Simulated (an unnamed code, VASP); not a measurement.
**Cd4Sb2O: VASP beside the unnamed code**

Contents of INCAR:

```
SYSTEM = Cd4Sb2O
PREC = Accurate ; ENCUT = 600
EDIFF = 1E-6 ; ISMEAR = 0
SIGMA = 0.1 ; LREAL = .False.
LASPH = .True. ; NELM = 80
ALGO = Normal ; ISIF = 3
LWAVE = .False. ; LCHARG = .False.
GGA = PE ; IBRION = 2
NSW = 100 ; EDIFFG = -0.01
KPAR = 4
```

File KPOINTS:

```
Automatic mesh
0
Gamma
  10 10 10
  0 0 0
```

Contents of POSCAR:

```
Cd4Sb2O
1.0
   -2.3133383227      2.3133383227      8.0351756020
    2.3133383227     -2.3133383227      8.0351756020
    2.3133383227      2.3133383227     -8.0351756020
Cd Sb O
4 2 1
Direct
    0.2500000000      0.7500000000      0.5000000000
    0.7500000000      0.2500000000      0.5000000000
    0.5000000000      0.0000000000      0.5000000000
    0.0000000000      0.5000000000      0.5000000000
    0.3644965108      0.3644965108      0.0000000000
    0.6355034892      0.6355034892      0.0000000000
    0.0000000000      0.0000000000      0.0000000000
```

Input for the unnamed code:

```yaml
crystal:
  lattice:
    - [-2.3133383227, 2.3133383227, 8.035175602]
    - [2.3133383227, -2.3133383227, 8.035175602]
    - [2.3133383227, 2.3133383227, -8.035175602]
  atoms:
    - { symbol: Cd, position: [0.25, 0.75, 0.5] }
    - { symbol: Cd, position: [0.75, 0.25, 0.5] }
    - { symbol: Cd, position: [0.5, 0.0, 0.5] }
    - { symbol: Cd, position: [0.0, 0.5, 0.5] }
    - { symbol: Sb, position: [0.3644965108, 0.3644965108, 0.0] }
    - { symbol: Sb, position: [0.6355034892, 0.6355034892, 0.0] }
    - { symbol: O, position: [0.0, 0.0, 0.0] }
basis:
  ecutwfc: 420
kpoints:
  mp_grid: { grid: [10, 10, 10] }
hamiltonian:
  xc: pbe
scf:
  occupations: { method: gaussian, width: 0.1 }
output:
  forces: true
  stress: true
  eigenvalues: true
relax:
  adjacent_minimum: "off"
  f_tol: 0.01
  max_steps: 80
  cell: { stress_tol: 0.05 }
```

Alike in both runs: task relaxation of cell and atoms; functional PBE; k mesh 10 × 10 × 10; occupations gaussian, width 0.1 eV; no spin polarisation.

```csv
,VASP,unnamed code
version,VASP 6.6.1,unnamed code
potentials or method,"VASP PAW PBE potentials, release 64 (Cd, Sb, O)","scalar-relativistic, plane waves, PAW"
plane-wave cutoff (eV),600,420
valence electrons in the cell,64,116
```

The unnamed code gave:

* gap on the k mesh at the Fermi level, each at its own relaxed structure (eV): none
* relaxed volume (Å³/atom): 24.49
* relaxed length of the cell vector where the two differ most in proportion (Å): 8.653

Task: Estimate VASP's values.

Result: gap on the k mesh at the Fermi level, each at its own relaxed structure (eV): none; relaxed volume (Å³/atom): 24.57; relaxed length of the cell vector where the two differ most in proportion (Å): 8.647.

A gap of «none» marks a metal or a gap that the smearing closes. VASP's potentials hold 64 valence electrons a cell and the unnamed code's 116, so a difference there can come from the potentials and not from the codes.

Neither program's run includes spin-orbit coupling.

Cost of the runs:

|  | VASP | unnamed code |
| --- | --- | --- |
| wall time | not given | 298 s |
| run on | 4 cores (one MPI rank each) | 1 thread |
| processor | Intel Xeon 6975P-C (Granite Rapids) | Arm Neoverse V2 |
| launch command | `mpirun -np 4 vasp_std > vasp.out` | `dft run input.yaml --threads 1 --pin off --max-ram 2560MiB --backend cpu --events-out ev --progress --plain --runs-dir out` |

Each time is that of a single run on a host shared with other jobs, which can slow it. The unnamed code's time covers its whole relaxation, of 4 steps. The unnamed code was a development build. These times show the scale of the cost.
